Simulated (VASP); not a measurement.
Here is a VASP 6.6.1 calculation.

The input INCAR:

```
SYSTEM = BN
ALGO = Normal
EDIFF = 1E-6
ENCUT = 600
GGA = PS
GGA_COMPAT = .False.
ISIF = 2
ISMEAR = -1
LASPH = .True.
LCHARG = .False.
LREAL = .False.
LWAVE = .False.
NBANDS = 11
NELM = 120
PREC = Accurate
SIGMA = 0.02
```

File KPOINTS:

```
k-points
0
Gamma
  11 11 11
  0 0 0
```

POSCAR

```
BN
1.0
    0.0000000000      1.8075000000      1.8075000000
    1.8075000000      0.0000000000      1.8075000000
    1.8075000000      1.8075000000      0.0000000000
B N
1 1
Direct
    0.0000000000      0.0000000000      0.0000000000
    0.7500000000      0.7500000000      0.7500000000
```

Potentials or basis: VASP PAW PBE potentials, release 64 (B, N).

Command:

```sh
$ cat potpaw_PBE.64/B/POTCAR potpaw_PBE.64/N/POTCAR > POTCAR
$ mpirun -np 1 vasp_std > vasp.out
```

(1) Predict the band gap on the k mesh.

(2) What does it give for the pressure?

## Answers

(1) 4.38 eV (least direct gap 8.76 eV).

(2) -2.6 GPa.

Caveat: the PAW data sets were made with another functional, which shifts forces and pressure a little; an odd mesh through Γ misses points on the zone boundary, where band edges can lie.

The PBEsol single point behind this (2 atoms in its input) took 12 s on one MPI rank of Intel Xeon 8259CL. The host was shared with other jobs.
